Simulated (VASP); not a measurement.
A run of VASP 6.6.1 is set up as follows.

The input INCAR:

```
PREC = Accurate
ENCUT = 520
EDIFF = 1E-6
ISMEAR = -1
SIGMA = 0.02
LREAL = F
LASPH = T
NELM = 120
ALGO = Normal
ISIF = 2
LWAVE = F
LCHARG = F
GGA = PE
IVDW = 12
NBANDS = 61
GGA_COMPAT = F
```

File KPOINTS:

```
regular mesh
0
Gamma
  1 1 1
```

POSCAR

```
H19C2NO8
1.0
    6.8894190000      0.0000000000      0.0000000000
    0.0000000000      6.8894190000      0.0000000000
    0.0000000000      0.0000000000      6.8894190000
O H C N
8 19 2 1
Direct
    0.9683835458      0.9148521813      0.5924882780
    0.1567476154      0.3995837675      0.1589829273
    0.3343387882      0.5135991874      0.5345443498
    0.6229407734      0.7734469336      0.3858961111
    0.7751451900      0.4215159508      0.2970642372
    0.9064915343      0.7963516227      1.0995702250
    0.7187543681      0.4258994844      0.7278697957
    0.0599469999      0.2914324125      0.6528707283
    0.8638319138      0.8581129991      0.4922911497
    0.9499059355      0.8713942351      0.7382189993
    0.1257290346      0.4862093596      0.0345312137
    0.0884254536      0.2921146181      0.1353670026
    0.3360951047      0.3904973700      0.4514604207
    0.4161889413      0.4650609870      0.6494161554
    0.6492855203      0.7954371769      0.2556674228
    0.4985471199      0.7026862497      0.3889878087
    0.9126749295      0.4536521875      0.3041620781
    0.7779465874      0.2864827934      0.2757707145
    0.8917733121      0.6549318600      1.1518097535
    0.9896770686      0.7989788399      0.9990537664
    0.7457522906      0.3283440882      0.5975685323
    0.6645117680      0.5413228605      0.6481388343
    0.1049435373      0.3634268724      0.7743178343
    0.1262951201      0.1649340822      0.6621167910
    0.5993683938     -0.0011902310      0.6278613625
    0.5007098567      0.1842100183      0.7847105830
    0.6945433280      0.0356778997      0.8508554930
    0.5436888074      0.0305541004      0.7600931225
    0.3836317692     -0.1193569443      0.8035075236
    0.2580914298     -0.2327046736      0.8487943613
```

Potentials or basis: VASP PAW PBE potentials, release 64 (O, H, C, N).

Launch:

```bash
$ cat potpaw_PBE.64/O/POTCAR potpaw_PBE.64/H/POTCAR potpaw_PBE.64/C/POTCAR potpaw_PBE.64/N/POTCAR > POTCAR
$ mpirun -np 1 vasp_gam > vasp.out
```

**Question.** Estimate the largest force.

**Answer.** 6.795 eV/Å.

**Question.** What does it give for the dispersion energy per atom?

**Answer.** -0.037 eV.

**Question.** Estimate the pressure.

**Answer.** -2.2 GPa.

Forces on the atoms (eV/Å):
```
O   -1.640 -1.282  0.471
O    2.073  6.197 -1.863
O    1.879 -1.987 -0.017
O   -0.909  0.146  2.296
O   -0.205  1.188  0.237
O   -3.730 -1.976  4.684
O   -1.025 -0.475 -4.416
O    1.009 -0.151  2.051
H    1.660  0.626  2.750
H   -0.179  0.342 -3.622
H    0.991 -1.472  2.596
H   -2.698 -4.747 -0.974
H   -0.366  1.811  0.824
H   -0.989  0.813 -1.343
H    0.637  0.429 -2.579
H    0.148 -0.240  0.440
H    0.463 -0.133  0.503
H   -0.097 -1.709 -0.480
H    0.265  2.449 -1.343
H    3.351 -0.393 -3.397
H   -0.189  2.732  3.503
H    1.087 -1.481  1.170
H   -0.666 -0.797 -2.008
H   -0.573  0.228 -0.199
H    0.736 -0.324 -3.403
H   -0.388 -0.584 -0.433
H   -2.531 -0.914 -0.515
C   -0.311 -0.128  4.370
C   -0.759 -0.864  1.589
N    2.958  2.694 -0.891
```

Caveat: the k points lie up to 0.91 Å⁻¹ apart, too coarse for converged energies, forces and pressures.

The PBE+D3(BJ) single point behind this (30 atoms in its input) took 92 s on one MPI rank of Intel Xeon (Emerald Rapids). The host was shared with other jobs.
